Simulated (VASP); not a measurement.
Write the native input for VASP 6.6.1 that does the following.

```
Task                   : single point
Functional             : PBEsol
Potentials or basis    : VASP PAW PBE potentials, release 64 (Be, Te)
Cutoff                 : 600 eV
k mesh                 : 4 × 4 × 4
Occupations            : gaussian, width 0.01 eV
Spin                   : no spin polarisation
Dipole correction      : no
Further INCAR settings : ALGO = Normal; EDIFF = 1e-06; NBANDS = 11
```

The structure of BeTe (gw) lies in POSCAR:

```
BeTe
1.0
   -0.0143700031      2.7888919957      2.8133016263
    2.7888919957     -0.0143700031      2.8133016263
    2.7745219927      2.7745219927      0.0000000000
Be Te
1 1
Direct
   -0.0006746581     -0.0006746581      0.0006746581
    0.2506746581      0.2506746581      0.2493253419
```

The input as run:

INCAR

```
PREC = Accurate ; ENCUT = 600
EDIFF = 1E-6 ; ISMEAR = 0
SIGMA = 0.01 ; LREAL = F
LASPH = T ; NELM = 120
ALGO = Normal ; ISIF = 2
LWAVE = F ; LCHARG = F
GGA = PS ; NBANDS = 11
GGA_COMPAT = F
```

KPOINTS

```
regular mesh
0
Gamma
  4 4 4
```

Potentials or basis: VASP PAW PBE potentials, release 64 (Be, Te).

Command:

```console
$ cat potpaw_PBE.64/Be/POTCAR potpaw_PBE.64/Te/POTCAR > POTCAR
$ mpirun -np 1 vasp_std > vasp.out
```

It gave:

```
Pressure               : 1.1 GPa
Band gap on the k mesh : 1.71 eV, indirect (least direct gap 3.45 eV)
```

Caveat: the k points lie up to 0.49 Å⁻¹ apart; the PAW data sets were made with another functional, which shifts forces and pressure a little; spin-orbit coupling is left out, which moves the levels of the heavy elements.

Wall time 7.6 s on 1 thread of Intel Xeon 6975P-C, with other jobs on the host, peak memory 0.17 GiB.
